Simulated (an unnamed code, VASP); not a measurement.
**Os in VASP and in the unnamed code**

```
Os
1.0
     2.72677    0.00000    0.00000
    -1.36339    2.36145    0.00000
     0.00000    0.00000    4.31425
Os
2
Direct
  0.33333 0.66667 0.75000
  0.66667 0.33333 0.25000
```

Alike in both runs: functional PBEsol; k mesh 18 × 18 × 10; occupations gaussian, width 0.05 eV; no spin polarisation.

The unnamed code relaxed the structure, and its values are those at the end. VASP's run is a single point on that final structure, the one shown.

|  | VASP | unnamed code |
| --- | --- | --- |
| version | VASP 6.6.1 | unnamed code |
| potentials or method | VASP PAW PBE potentials, release 64 (Os) | scalar-relativistic, plane waves, PAW |
| plane-wave cutoff (eV) | 520 | 420 |
| valence electrons in the cell | 16 | 32 |

|  | VASP | unnamed code | unnamed code less VASP |
| --- | --- | --- | --- |
| pressure (GPa) | 0.5 | 0.0 | -0.48 |

VASP's potentials were made for PBE, not for PBEsol. With one functional, cell and mesh, what is left measures potentials, basis and numerics. VASP's potentials hold 16 valence electrons a cell and the unnamed code's 32, so a difference there can come from the potentials and not from the codes.

Spin-orbit coupling is off throughout.
